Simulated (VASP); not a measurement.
Write the native input for VASP 6.6.1 that does the following.

| Property | Result |
| --- | --- |
| Task | single point |
| Functional | PBE |
| Potentials or basis | VASP PAW PBE potentials, release 64 (Bi_d) |
| Cutoff | 500 eV |
| k mesh | 11 × 11 × 11 |
| Occupations | fermi-dirac, width 0.1 eV |
| Spin | no spin polarisation |
| Dipole correction | no |
| Further INCAR settings | ALGO = Normal; EDIFF = 1e-06; NBANDS = 14 |

The structure of Bi lies in POSCAR:

```
Bi
1.0
    0.0000000000      2.5943890000      2.5943890000
    2.5943890000      0.0000000000      2.5943890000
    2.5943890000      2.5943890000      0.0000000000
Bi
1
Direct
    0.0000000000      0.0000000000      0.0000000000
```

This isn't the form of Bi at room conditions, which is rhombohedral.

These files were run (other wordings do the same):

INCAR

```
SYSTEM = Bi
PREC = Accurate ; ENCUT = 500
EDIFF = 1E-6 ; ISMEAR = -1
SIGMA = 0.1 ; LREAL = .False.
LASPH = .True. ; NELM = 120
ALGO = Normal ; ISIF = 2
LWAVE = .False. ; LCHARG = .False.
GGA = PE ; NBANDS = 14
GGA_COMPAT = .False.
```

KPOINTS

```
Automatic mesh
0
Gamma
  11 11 11
  0 0 0
```

Potentials or basis: VASP PAW PBE potentials, release 64 (Bi_d).

Run with:

```bash
$ cat potpaw_PBE.64/Bi_d/POTCAR > POTCAR
$ mpirun -np 1 vasp_std > vasp.out
```

Results of the run:

```yaml
Pressure: -3.8 GPa
Band_gap_on_the_k_mesh: zero (an odd number of electrons rules out a gap without spin polarisation)
```

Caveat: the cell stands under tension; spin-orbit coupling is left out, which moves the levels of the heavy elements.

Run time: 20 s on 1 thread of Intel(R) Xeon(R) Platinum 8259CL CPU @ 2.50GHz (Skylake/Cascade Lake), with other jobs on the host, peak memory 0.16 GiB.
